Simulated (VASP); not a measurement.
Crystal: Ga2SiS.

```
CELL_PARAMETERS angstrom
-2.28231 2.28231 3.84106
2.28231 -2.28231 3.84106
2.28231 2.28231 -3.84106
ATOMIC_POSITIONS crystal
Ga 0.73589 0.73589 0.00000
Ga 0.26411 0.26411 0.00000
Si 0.00000 0.00000 0.00000
S 0.50000 0.50000 0.00000
```

The cell was generated, and may not be a known phase.

```yaml
Program: VASP 6.6.1
Task: relaxation of cell and atoms
Functional: PBE
Potentials_or_basis: VASP PAW PBE potentials, release 64 (Ga_d, Si, S)
Cutoff: 500 eV
k_mesh: 4 × 4 × 4
Occupations: gaussian, width 0.15 eV
Spin: no spin polarisation
```

At the start: pressure 37.5 GPa; volume 20.01 Å³/atom.

Where does the relaxation end?

Over 33 steps the energy falls by 1948.0 meV/atom and the volume is 18.35 Å³/atom (-8.3 %); space group I4/mmm (No. 139, to 0.1 Å) before and after.

The path:
| step | energy change (eV) | largest force (eV/Å) | pressure (GPa) | volume (Å³) |
| --- | --- | --- | --- | --- |
| 1 | 0.0000 | 6.3219 | 37.49 | 80.03 |
| 2 | -4.0089 | 0.1652 | -11.86 | 135.05 |
| 3 | -5.4288 | 1.5856 | -5.55 | 105.34 |
| 4 | -6.4301 | 0.6440 | -6.68 | 95.02 |
| 5 | -6.4752 | 0.0008 | 14.42 | 64.82 |
| 6 | -7.3361 | 0.1511 | -5.18 | 82.11 |
| 7 | -7.4101 | 0.3187 | -2.85 | 77.78 |
| 8 | -7.4094 | 0.2910 | -3.31 | 78.50 |
| 9 | -7.4754 | 0.3126 | 1.05 | 72.68 |
| 10 | -7.4769 | 0.3143 | 0.43 | 73.39 |
| 11 | -7.4891 | 0.2587 | 0.18 | 73.62 |
| 12 | -7.4952 | 0.1405 | -0.17 | 74.02 |
| 13 | -7.5043 | 0.1376 | -0.22 | 74.04 |
| 14 | -7.5335 | 0.0999 | -0.19 | 74.11 |
| 15 | -7.5940 | 0.0781 | 0.00 | 74.21 |
| 16 | -7.4818 | 1.5248 | 1.58 | 74.32 |
| 17 | -7.6045 | 0.2813 | 0.19 | 74.24 |
| 18 | -7.6058 | 0.3867 | 0.29 | 74.25 |
| 19 | -7.6089 | 0.3952 | 0.29 | 74.26 |
| 20 | -7.6175 | 0.4227 | 0.30 | 74.29 |
| 21 | -7.6325 | 0.4879 | 0.32 | 74.34 |
| 22 | -7.6518 | 0.6610 | 0.39 | 74.43 |
| 23 | -7.6318 | 1.2032 | 0.80 | 74.54 |
| 24 | -7.6525 | 0.8104 | 0.49 | 74.47 |
| 25 | -7.6802 | 0.7235 | 0.29 | 74.54 |
| 26 | -7.7453 | 0.4855 | -0.32 | 74.70 |
| 27 | -7.7806 | 0.0918 | -1.46 | 74.94 |
| 28 | -7.7838 | 0.1716 | -1.20 | 74.90 |
| 29 | -7.7866 | 0.1592 | -0.90 | 74.59 |
| 30 | -7.7906 | 0.1292 | -0.25 | 73.87 |
| 31 | -7.7885 | 0.0671 | 1.17 | 72.46 |
| 32 | -7.7914 | 0.1082 | 0.23 | 73.38 |
| 33 | -7.7919 | 0.0760 | 0.15 | 73.42 |

Final structure:
```
Ga Si S
1.0
    -1.76633    1.76633    5.88315
     1.76633   -1.76633    5.88315
     1.76633    1.76633   -5.88315
Ga Si S
2 1 1
Cartesian
  0.0000 0.0000 9.3137
  0.0000 0.0000 2.4526
  0.0000 0.0000 0.0000
  0.0000 0.0000 5.8832
```

Caveat: the k points lie up to 0.46 Å⁻¹ apart in the final cell, too coarse for converged energies and pressures of a metal; a cell axis changed by over 15 % at a fixed basis, so the end point is rough; the relaxation stopped at a loose force limit of 0.08 eV/Å, so its end isn't a converged minimum.

Run time: the PBE cell relaxation behind this (4 atoms in its input) took 8.7 min of wall time on one MPI rank of Intel Xeon 8481C. Launch command: `mpirun -np 1 vasp_std > vasp.out`. The host was shared with other jobs.
